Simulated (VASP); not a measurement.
# ZrS2 in VASP: single point with PBE+D3(BJ)

Aim: the single point of ZrS2 with PBE+D3(BJ).

All numbers are computed with VASP 6.6.1; they aren't measurements. Logs are shortened: lines on timing, memory, paths and dates and some standing lists are left out, and cuts for length are marked.

## (1) The cell of the first run

The cell holds a slab with vacuum, 6 atoms: a = 3.649 Å, b = 3.649 Å, c = 23.334 Å, α = 90.00°, β = 90.00°, γ = 120.00°.

## (2) Single point, PBE+D3(BJ) (layers slid over each other)

Input file INCAR:

```
SYSTEM = ZrS2
PREC     = Accurate       ! precision mode
ENCUT    = 400            ! plane-wave cutoff, eV
EDIFF    = 1E-6           ! SCF threshold, eV
ISMEAR   = 0              ! smearing method
SIGMA    = 0.05           ! smearing width, eV
LREAL    = .FALSE.        ! projectors in reciprocal space
LASPH    = .TRUE.         ! aspherical terms in the spheres
NELM     = 120            ! most SCF steps
ALGO     = Normal         ! electronic algorithm
ISIF     = 2              ! what is computed and relaxed
LWAVE    = .FALSE.        ! write WAVECAR
LCHARG   = .FALSE.        ! write CHGCAR
LDIPOL   = .TRUE.       
IDIPOL   = 3            
DIPOL    = 0.5 0.5 0.388
GGA      = PE             ! functional
IVDW     = 12             ! dispersion correction
NBANDS   = 33             ! bands
GGA_COMPAT= .FALSE.      
NELMDL   = -8
```

Input file KPOINTS:

```
Automatic mesh
0
G
  9 9 1
  0 0 0
```

Input file POSCAR:

```
ZrS2
1.0
    3.6488396579      0.0000000000      0.0000000000
   -1.8244198290      3.1599878381      0.0000000000
    0.0000000000      0.0000000000     23.3343042660
S Zr
4 2
Direct
    0.6666666667      0.3333333333      0.1928491181
    0.3333333333      0.6666666667      0.3178647218
    0.5000000000      1.3333333333      0.4588588548
    0.8333333333      1.0000000000      0.5838744584
    0.0000000000      0.0000000000      0.2553569199
    1.1666666667      1.6666666667      0.5213666566
```

Potentials or basis: VASP PAW PBE potentials, release 64 (S, Zr_sv).

Started as:

```console
$ cat potpaw_PBE.64/S/POTCAR potpaw_PBE.64/Zr_sv/POTCAR > POTCAR
$ mpirun -np 1 vasp_std > vasp.out
```

OUTCAR:

```text
SYSTEM = ZrS2
   PREC = Accurate
   ENCUT = 400
   EDIFF = 1E-6
   ISMEAR = 0
   LREAL = .FALSE.
   LASPH = .TRUE.
   NELM = 120
   ISIF = 2
   GGA = PE
   IVDW = 12
   NELMDL = -8
 IVDW          = 12

 ion  position               nearest neighbor table
   1  0.667  0.333  0.193-   5 2.56   5 2.56   5 2.56
   2  0.333  0.667  0.318-   5 2.56   5 2.56   5 2.56
   3  0.500  0.333  0.459-   6 2.56   6 2.56   6 2.56
   4  0.833  0.000  0.584-   6 2.56   6 2.56   6 2.56
   5  0.000  0.000  0.255-   1 2.56   1 2.56   1 2.56   2 2.56   2 2.56   2 2.56
   6  0.167  0.667  0.521-   4 2.56   3 2.56   3 2.56   4 2.56   4 2.56   3 2.56

  LATTYP: Found a hexagonal cell.
 ALAT       =     3.6488396579
 C/A-ratio  =     6.3949930536

  Lattice vectors:

 A1 = (   3.6488396579,   0.0000000000,   0.0000000000)
 A2 = (  -1.8244198290,   3.1599878381,   0.0000000000)
 A3 = (   0.0000000000,   0.0000000000,  23.3343042660)

Analysis of symmetry for initial positions (statically):
=====================================================================
 Subroutine PRICEL returns:
 Original cell was already a primitive cell.

 Routine SETGRP: Setting up the symmetry group for a
 hexagonal supercell.

 Subroutine GETGRP returns: Found  1 space group operations
 (whereof  1 operations were pure point group operations)
 out of a pool of 24 trial point group operations.

The static configuration has the point symmetry C_1 .

Analysis of symmetry for dynamics (positions and initial velocities):
=====================================================================
 Subroutine PRICEL returns:
 Original cell was already a primitive cell.

 Routine SETGRP: Setting up the symmetry group for a
 hexagonal supercell.

 Subroutine GETGRP returns: Found  1 space group operations
 (whereof  1 operations were pure point group operations)
 out of a pool of 24 trial point group operations.

The dynamic configuration has the point symmetry C_1 .

 Subroutine INISYM returns: Found  1 space group operations
 (whereof  1 operations are pure point group operations),
 and found     1 'primitive' translations

----------------------------------------------------------------------------------------

                                     Primitive cell

  volume of cell :     269.0513

  direct lattice vectors                    reciprocal lattice vectors
[... 103 lines left out ...]
   POTIM  = 0.5000    time-step for ionic-motion
   TEBEG  =    0.0;   TEEND  =   0.0 temperature during run
   PSTRESS=    0.0 pullay stress
   NELECT =      48.0000    total number of electrons
   NUPDOWN=      -1.0000    fix difference up-down
   EMIN   =  10.00;   EMAX   =-10.00  energy-range for DOS
   EFERMI =   0.00;   METHOD = LEGACY
   ISMEAR =     0;   SIGMA  =   0.05  broadening in eV -4-tet -1-fermi 0-gaus
   EFERMI_NEDOS =   21; number of points for ismear=-14 and -15
   IALGO  =     38    algorithm
   IMIX   =      4    mixing-type and parameters
     AMIX     =   0.40;   BMIX     =  1.00
     AMIX_MAG =   1.60;   BMIX_MAG =  1.00
  volume/ion in A,a.u.               =      44.84       302.61
  Fermi-wavevector in a.u.,A,eV,Ry     =   0.921602  1.741576 11.556120  0.849351
  Thomas-Fermi vector in A             =   2.047037
   LORBIT       =      0    0 simple, 1 ext, 2 COOP (PROOUT), +10 PAW based schemes
   GGA     = PE    functional components
   LHFCALC =     F    Hartree Fock is set to
   AEXX    =    0.0000 exact exchange contribution
   IVDW    =    12    specifies the selected vdW correction
   LEPSILON=     F    determine dielectric tensor
   LRPA    =     F    only Hartree local field effects (RPA)
 non-spin polarized calculation
 Gauss-broadening in eV      SIGMA  =   0.05
  energy-cutoff  :      400.00
  volume of cell :      269.05
 maximum number of plane-waves:      4938
   NGX = 11   NGY = 11   NGZ = 77

 number of electron      48.0000011 magnetization

 dipolmoment           0.000000      0.000000     -0.001326 electrons x Angstroem

 Free energy of the ion-electron system (eV)
  ---------------------------------------------------
  ext. energy  EPLUGINS =         0.00000000
  ---------------------------------------------------
  free energy    TOTEN  =       -42.84193811 eV

  energy without entropy =      -42.84193811  energy(sigma->0) =      -42.84193811

 E-fermi :  -0.4844     XC(G=0):  -5.2884

 val. band max:       -0.8441631662   @ k =   0.0000   0.0000   0.0000
 cond. band min:       0.2165930194   @ k =   0.4444  -0.0000   0.0000
 fundamental gap:      1.0607561856
 Fermi energy:        -0.4843795286

 k-point     1 :       0.0000    0.0000    0.0000
  band No.  band energies     occupation
      1     -49.7341      2.00000
      2     -49.7144      2.00000
      3     -27.8021      2.00000
      4     -27.7827      2.00000
      5     -27.6426      2.00000
      6     -27.6420      2.00000
[... 853 lines left out ...]
     32       4.1720      0.00000
     33       5.0280      0.00000

 [... further k-points ...]

------------------------ aborting loop because EDIFF is reached ----------------------------------------

 vacuum level on the upper side and lower side of the slab       (xc-potential included)        -0.132        -0.110

 Edisp (eV)   -1.71508

 E8    (eV) :    -0.7508

  FORCE on cell =-STRESS in cart. coord.  units (eV):
  Direction    XX          YY          ZZ          XY          YZ          ZX
  --------------------------------------------------------------------------------------
  -------------------------------------------------------------------------------------
  Total      -0.31182    -0.30507    -0.54188    -0.01872    -0.03553     0.06100
  in kB      -1.85685    -1.81669    -3.22686    -0.11148    -0.21161     0.36324
  external pressure =       -2.30 kB  Pullay stress =        0.00 kB

 VOLUME and BASIS-vectors are now :
 -----------------------------------------------------------------------------
  energy-cutoff  :      400.00
  volume of cell :      269.05
      direct lattice vectors                 reciprocal lattice vectors
     3.648839658  0.000000000  0.000000000     0.274059727  0.158228457  0.000000000
    -1.824419829  3.159987838  0.000000000     0.000000000  0.316456914  0.000000000
     0.000000000  0.000000000 23.334304266     0.000000000  0.000000000  0.042855360

 POSITION                                       TOTAL-FORCE (eV/Angst)
 -----------------------------------------------------------------------------------
      1.82442      1.05333      4.50000        -0.002648      0.002033     -0.001559
     -0.00000      2.10666      7.41715        -0.010435      0.006845      0.046159
      1.21628      1.05333     10.70715         0.012924     -0.006608     -0.046224
      3.04070      0.00000     13.62430         0.003858     -0.001785      0.000013
      0.00000      0.00000      5.95858        -0.000694     -0.000897      0.047759
     -0.60814      2.10666     12.16573        -0.003004      0.000413     -0.046149
 -----------------------------------------------------------------------------------
    total drift:                                0.000057      0.000015     -0.000391

  FREE ENERGIE OF THE ION-ELECTRON SYSTEM (eV)
  ---------------------------------------------------
  free  energy   TOTEN  =       -44.5570170163 eV

  energy  without entropy=      -44.5570170163  energy(sigma->0) =      -44.55701702

 vacuum level on the upper side and lower side of the slab         5.397         5.419
```

OSZICAR:

```text
N       E                     dE             d eps       ncg     rms          rms(c)
DAV:   1     0.344083342096E+03    0.34408E+03   -0.19658E+04  3154   0.101E+03
DAV:   2    -0.102092866992E+02   -0.35429E+03   -0.34231E+03  3579   0.277E+02
DAV:   3    -0.445802310954E+02   -0.34371E+02   -0.34004E+02  4123   0.737E+01
[... 19 lines left out ...]
DAV:  23    -0.428419226184E+02   -0.25121E-04   -0.15066E-06  2588   0.254E-03    0.387E-03
DAV:  24    -0.428419334514E+02   -0.10833E-04   -0.46666E-07  2348   0.173E-03    0.105E-03
DAV:  25    -0.428419357028E+02   -0.22514E-05   -0.10670E-07  2124   0.876E-04    0.589E-04
DAV:  26    -0.428419378170E+02   -0.21143E-05   -0.15952E-07  2226   0.786E-04    0.482E-04
DAV:  27    -0.428419381106E+02   -0.29355E-06   -0.29960E-08  1916   0.461E-04
   1 F= -.44557017E+02 E0= -.44557017E+02  d E =-.113684E-25
```

It took 13 min on 1 thread of Intel Xeon 8259CL, shared host; peak memory 0.42 GiB.

What came out:

```yaml
Free_energy: -44.5570 eV
Largest_force: 0.048 eV/Å
Band_gap_on_the_k_mesh: 1.06 eV (least direct gap 1.65 eV)
Dispersion_energy_per_atom: -0.286 eV
```

Forces in eV/Å, atoms in the order of the input:
```
S   -0.003  0.002 -0.002
S   -0.010  0.007  0.046
S    0.013 -0.007 -0.046
S    0.004 -0.002  0.000
Zr  -0.001 -0.001  0.048
Zr  -0.003  0.000 -0.046
```

Caveat: the cell differs from its parent crystal (layers slid over each other).
